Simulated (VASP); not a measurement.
# InAs (v.n2) in VASP: single point with PBEsol

Aim: the single point of InAs (v.n2) with PBEsol.

Everything below comes from runs of VASP 6.6.1. Logs are shortened: lines on timing, memory, paths and dates and some standing lists are left out, and cuts for length are marked.

## (1) The cell of the first run

The cell holds a slab with vacuum, 12 atoms: a = 4.298 Å, b = 7.049 Å, c = 22.685 Å, α = 90.00°, β = 90.00°, γ = 90.00°.

## (2) Single point, PBEsol

Contents of INCAR:

```
PREC = Accurate
ENCUT = 400
EDIFF = 1E-6
ISMEAR = 0
SIGMA = 0.03
LREAL = F
LASPH = T
NELM = 120
ALGO = Normal
ISIF = 2
LWAVE = F
LCHARG = F
LDIPOL = T
IDIPOL = 3
DIPOL = 0.5 0.5 0.500
GGA = PS
NBANDS = 66
GGA_COMPAT = F
NELMDL = -8
```

Contents of KPOINTS:

```
Automatic mesh
0
Gamma
  6 4 1
```

Contents of POSCAR:

```
InAs
1.0
    4.2977397738      0.0000000000      0.0000000000
    0.0000000000      7.0490965449      0.0000000000
    0.0000000000      0.0000000000     22.6845471919
In As
6 6
Direct
    0.5000000000     -0.0513230290      0.3350267287
    0.0000000000      0.5235887948      0.3577424705
    0.0000000000      0.0116651512      0.4754942578
    0.5000000000      0.5116638820      0.5245067600
    0.5000000000      0.0235852221      0.6422593490
    1.0000000000      0.4486754103      0.6649750051
    0.5000000000      0.6103723550      0.2950822886
    0.0000000000      0.1394636863      0.3644288025
    0.0000000000      0.6352393678      0.4698529208
    0.5000000000      0.1352383446      0.5301487683
    0.5000000000      0.6394602547      0.6355721657
    1.0000000000      0.1103705602      0.7049193360
```

Potentials or basis: VASP PAW PBE potentials, release 64 (In_d, As).

Command:

```
$ cat potpaw_PBE.64/In_d/POTCAR potpaw_PBE.64/As/POTCAR > POTCAR
$ mpirun -np 1 vasp_std > vasp.out
```

OUTCAR:

```text
PREC = Accurate
   ENCUT = 400
   EDIFF = 1E-6
   ISMEAR = 0
   LREAL = F
   LASPH = T
   NELM = 120
   ISIF = 2
   GGA = PS
   NELMDL = -8

 ion  position               nearest neighbor table
   1  0.500  0.949  0.335-   7 2.55   8 2.62   8 2.62   2 3.72   2 3.72   3 3.87   3 3.87
   2  0.000  0.524  0.358-   7 2.65   7 2.65   9 2.66   8 2.71   1 3.72   1 3.72
   3  0.000  0.012  0.475-  10 2.63  10 2.63   9 2.66   8 2.68   1 3.87   1 3.87
   4  0.500  0.512  0.525-   9 2.63   9 2.63  10 2.66  11 2.68   6 3.87   6 3.87
   5  0.500  0.024  0.642-  12 2.65  12 2.65  10 2.66  11 2.71   6 3.72   6 3.72
   6  0.000  0.449  0.665-  12 2.55  11 2.62  11 2.62   5 3.72   5 3.72   4 3.87   4 3.87
   7  0.500  0.610  0.295-   1 2.55   2 2.65   2 2.65
   8  0.000  0.139  0.364-   1 2.62   1 2.62   3 2.68   2 2.71
   9  0.000  0.635  0.470-   4 2.63   4 2.63   3 2.66   2 2.66
  10  0.500  0.135  0.530-   3 2.63   3 2.63   4 2.66   5 2.66
  11  0.500  0.639  0.636-   6 2.62   6 2.62   4 2.68   5 2.71
  12  0.000  0.110  0.705-   6 2.55   5 2.65   5 2.65

  LATTYP: Found a simple orthorhombic cell.
 ALAT       =     4.2977397738
 B/A-ratio  =     1.6401869159
 C/A-ratio  =     5.2782505191

  Lattice vectors:

 A1 = (   4.2977397738,   0.0000000000,   0.0000000000)
 A2 = (   0.0000000000,   7.0490965449,   0.0000000000)
 A3 = (   0.0000000000,   0.0000000000,  22.6845471919)

Analysis of symmetry for initial positions (statically):
=====================================================================
 Subroutine PRICEL returns:
 Original cell was already a primitive cell.

 Routine SETGRP: Setting up the symmetry group for a
 simple orthorhombic supercell.

 Subroutine GETGRP returns: Found  4 space group operations
 (whereof  2 operations were pure point group operations)
 out of a pool of  8 trial point group operations.

The static configuration has the point symmetry C_1h.
 The point group associated with its full space group is C_2v.

Analysis of symmetry for dynamics (positions and initial velocities):
=====================================================================
 Subroutine PRICEL returns:
 Original cell was already a primitive cell.

 Routine SETGRP: Setting up the symmetry group for a
 simple orthorhombic supercell.

 Subroutine GETGRP returns: Found  4 space group operations
 (whereof  2 operations were pure point group operations)
 out of a pool of  8 trial point group operations.

The dynamic configuration has the point symmetry C_1h.
 The point group associated with its full space group is C_2v.

 Subroutine INISYM returns: Found  4 space group operations
 (whereof  2 operations are pure point group operations),
 and found     1 'primitive' translations

----------------------------------------------------------------------------------------

                                     Primitive cell

  volume of cell :     687.2325

  direct lattice vectors                    reciprocal lattice vectors
     4.297739774  0.000000000  0.000000000     0.232680444  0.000000000  0.000000000
     0.000000000  7.049096545  0.000000000     0.000000000  0.141862151  0.000000000
     0.000000000  0.000000000 22.684547192     0.000000000  0.000000000  0.044082872

  length of vectors
     4.297739774  7.049096545 22.684547192     0.232680444  0.141862151  0.044082872

  position of ions in fractional coordinates (direct lattice)
     0.500000000  0.948676971  0.335026729
     0.000000000  0.523588795  0.357742470
     0.000000000  0.011665151  0.475494258
     0.500000000  0.511663882  0.524506760
     0.500000000  0.023585222  0.642259349
     0.000000000  0.448675410  0.664975005
     0.500000000  0.610372355  0.295082289
     0.000000000  0.139463686  0.364428803
     0.000000000  0.635239368  0.469852921
     0.500000000  0.135238345  0.530148768
     0.500000000  0.639460255  0.635572166
     0.000000000  0.110370560  0.704919336

  ion indices of the primitive-cell ions
   primitive index   ion index
                 1           1
                 2           2
                 3           3
                 4           4
                 5           5
                 6           6
                 7           7
                 8           8
                 9           9
                10          10
                11          11
                12          12

----------------------------------------------------------------------------------------

 KPOINTS: Automatic mesh

Automatic generation of k-mesh.
 Grid dimensions read from file:
 generate k-points for:    6    4    1

 Generating k-lattice:

  Cartesian coordinates                     Fractional coordinates (reciprocal lattice)
     0.038780074  0.000000000  0.000000000     0.166666667  0.000000000  0.000000000
     0.000000000  0.035465538  0.000000000     0.000000000  0.250000000  0.000000000
     0.000000000  0.000000000  0.044082872     0.000000000  0.000000000  1.000000000

  Length of vectors
     0.038780074  0.035465538  0.044082872

  Shift w.r.t. Gamma in fractional coordinates (k-lattice)
     0.000000000  0.000000000  0.000000000

 Subroutine IBZKPT returns following result:
 ===========================================

 Found     12 irreducible k-points:

 Following reciprocal coordinates:
            Coordinates               Weight
  0.000000  0.000000  0.000000      1.000000
  0.166667  0.000000  0.000000      2.000000
  0.333333  0.000000  0.000000      2.000000
  0.500000  0.000000  0.000000      1.000000
  0.000000  0.250000  0.000000      2.000000
  0.166667  0.250000  0.000000      4.000000
  0.333333  0.250000  0.000000      4.000000
  0.500000  0.250000  0.000000      2.000000
  0.000000  0.500000  0.000000      1.000000
  0.166667  0.500000  0.000000      2.000000
  0.333333  0.500000  0.000000      2.000000
  0.500000  0.500000  0.000000      1.000000
   k-points           NKPTS =     12   k-points in BZ     NKDIM =     12   number of bands    NBANDS=     66
   number of dos      NEDOS =    301   number of ions     NIONS =     12
   total plane-waves  NPLWV = 201600
   dimension x,y,z NGX =    28 NGY =   48 NGZ =  150
   dimension x,y,z NGXF=    56 NGYF=   96 NGZF=  300
   ions per type =               6   6
   NGX,Y,Z   is equivalent  to a cutoff of  10.83, 11.32, 10.99 a.u.
   NGXF,Y,Z  is equivalent  to a cutoff of  21.66, 22.64, 21.99 a.u.
 SYSTEM =  unknown system
   PREC   = accura    normal or accurate (medium, high low for compatibility)
   ISTART =      0    job   : 0-new  1-cont  2-samecut
   ICHARG =      2    charge: 1-file 2-atom 10-const
   ISPIN  =      1    spin polarized calculation?
   LNONCOLLINEAR =      F non collinear calculations
   LSORBIT =      F    spin-orbit coupling
   LASPH  =      T    aspherical Exc in radial PAW
   ENCUT  =  400.0 eV  29.40 Ry    5.42 a.u.   7.01 11.50 36.99*2*pi/ulx,y,z
   NELM   =    120;   NELMIN=  2; NELMDL= -8     # of ELM steps
   EDIFF  = 0.1E-05   stopping-criterion for ELM
   LREAL  =      F    real-space projection
   EDIFFG = 0.1E-04   stopping-criterion for IOM
   NSW    =      0    number of steps for IOM
   IBRION =     -1    ionic relax: 0-MD 1-quasi-New 2-CG
   NFREE  =      0    steps in history (QN), initial steepest desc. (CG)
   ISIF   =      2    stress and relaxation
   ISYM   =      2    0-nonsym 1-usesym 2-fastsym
   POTIM  = 0.5000    time-step for ionic-motion
   TEBEG  =    0.0;   TEEND  =   0.0 temperature during run
   PSTRESS=    0.0 pullay stress
   NELECT =     108.0000    total number of electrons
   NUPDOWN=      -1.0000    fix difference up-down
   EMIN   =  10.00;   EMAX   =-10.00  energy-range for DOS
   EFERMI =   0.00;   METHOD = LEGACY
   ISMEAR =     0;   SIGMA  =   0.03  broadening in eV -4-tet -1-fermi 0-gaus
   EFERMI_NEDOS =   21; number of points for ismear=-14 and -15
   IALGO  =     38    algorithm
   IMIX   =      4    mixing-type and parameters
     AMIX     =   0.40;   BMIX     =  1.00
     AMIX_MAG =   1.60;   BMIX_MAG =  1.00
  volume/ion in A,a.u.               =      57.27       386.47
  Fermi-wavevector in a.u.,A,eV,Ry     =   0.883449  1.669477 10.619106  0.780482
  Thomas-Fermi vector in A             =   2.004217
   LORBIT       =      0    0 simple, 1 ext, 2 COOP (PROOUT), +10 PAW based schemes
   GGA     = PS    functional components
   LHFCALC =     F    Hartree Fock is set to
   AEXX    =    0.0000 exact exchange contribution
   IVDW    =     0    specifies the selected vdW correction
   LEPSILON=     F    determine dielectric tensor
   LRPA    =     F    only Hartree local field effects (RPA)
 non-spin polarized calculation
 Gauss-broadening in eV      SIGMA  =   0.03
  energy-cutoff  :      400.00
  volume of cell :      687.23
 maximum number of plane-waves:     12524
   NGX = 15   NGY = 23   NGZ = 73

 number of electron     107.9999974 magnetization

 dipolmoment           0.000000      0.000000     -0.000368 electrons x Angstroem

 Free energy of the ion-electron system (eV)
  ---------------------------------------------------
  ext. energy  EPLUGINS =         0.00000000
  ---------------------------------------------------
  free energy    TOTEN  =       -49.07144276 eV

  energy without entropy =      -49.07144276  energy(sigma->0) =      -49.07144276

 E-fermi :  -0.2423     XC(G=0):  -5.0331

 val. band max:       -0.4119507182   @ k =   0.0000   0.0000   0.0000
 cond. band min:       0.1730807957   @ k =   0.0000   0.0000   0.0000
 fundamental gap:      0.5850315138
 Fermi energy:        -0.2422627116

 k-point     1 :       0.0000    0.0000    0.0000
  band No.  band energies     occupation
      1     -15.0301      2.00000
      2     -15.0278      2.00000
      3     -14.9141      2.00000
      4     -14.9128      2.00000
      5     -14.8730      2.00000
      6     -14.8716      2.00000
[... 817 lines left out ...]
     65       3.1552      0.00000
     66       3.1552      0.00000

------------------------ aborting loop because EDIFF is reached ----------------------------------------

 vacuum level on the upper side and lower side of the slab       (xc-potential included)        -0.129        -0.127

  FORCE on cell =-STRESS in cart. coord.  units (eV):
  Direction    XX          YY          ZZ          XY          YZ          ZX
  --------------------------------------------------------------------------------------
  -------------------------------------------------------------------------------------
  Total       -2.2958073     -1.2456530      0.0588738      0.0000000      0.0000000      0.0000000
  in kB       -5.3523232     -2.9040493      0.1372553      0.0000000      0.0000000      0.0000000
  external PRESSURE =      -2.7063724 kB  Pullay stress =       0.0000000 kB

 VOLUME and BASIS-vectors are now :
 -----------------------------------------------------------------------------
  energy-cutoff  :      400.00
  volume of cell :      687.23
      direct lattice vectors                 reciprocal lattice vectors
     4.297739774  0.000000000  0.000000000     0.232680444  0.000000000  0.000000000
     0.000000000  7.049096545  0.000000000     0.000000000  0.141862151  0.000000000
     0.000000000  0.000000000 22.684547192     0.000000000  0.000000000  0.044082872

 POSITION                                       TOTAL-FORCE (eV/Angst)
 -----------------------------------------------------------------------------------
      2.14887      6.68732      7.59993         0.000000     -0.001202     -0.001933
      0.00000      3.69083      8.11523         0.000000     -0.002401      0.000381
      0.00000      0.08223     10.78637         0.000000     -0.000350      0.001950
      2.14887      3.60677     11.89820         0.000000     -0.000350     -0.001950
      2.14887      0.16625     14.56936         0.000000     -0.002401     -0.000381
      0.00000      3.16276     15.08466         0.000000     -0.001202      0.001933
      2.14887      4.30257      6.69381         0.000000     -0.007350     -0.016990
      0.00000      0.98309      8.26690         0.000000      0.013562     -0.002870
      0.00000      4.47786     10.65840         0.000000     -0.002259      0.001357
      2.14887      0.95331     12.02618         0.000000     -0.002259     -0.001357
      2.14887      4.50762     14.41767         0.000000      0.013562      0.002870
      0.00000      0.77801     15.99078         0.000000     -0.007350      0.016990
 -----------------------------------------------------------------------------------
    total drift:                                0.000000     -0.005957     -0.040830

  FREE ENERGIE OF THE ION-ELECTRON SYSTEM (eV)
  ---------------------------------------------------
  free  energy   TOTEN  =       -49.0714427623 eV

  energy  without entropy=      -49.0714427623  energy(sigma->0) =      -49.07144276

 vacuum level on the upper side and lower side of the slab         4.368         4.370
```

It took 10 min on 1 thread of Intel Xeon Platinum 8375C at 2.90GHz (Ice Lake), shared host; peak memory 0.62 GiB.

Results:

```
Free energy            : -49.0714 eV
Largest force          : 0.019 eV/Å
Band gap on the k mesh : 0.59 eV, direct
```

Forces in eV/Å, atoms in the order of the input:
```
In   0.000 -0.001 -0.002
In   0.000 -0.002  0.000
In   0.000  0.000  0.002
In   0.000  0.000 -0.002
In   0.000 -0.002  0.000
In   0.000 -0.001  0.002
As   0.000 -0.007 -0.017
As   0.000  0.014 -0.003
As   0.000 -0.002  0.001
As   0.000 -0.002 -0.001
As   0.000  0.014  0.003
As   0.000 -0.007  0.017
```

Caveat: the PAW data sets were made with another functional, which shifts forces and pressure a little; spin-orbit coupling is left out, which moves the levels of the heavy elements.
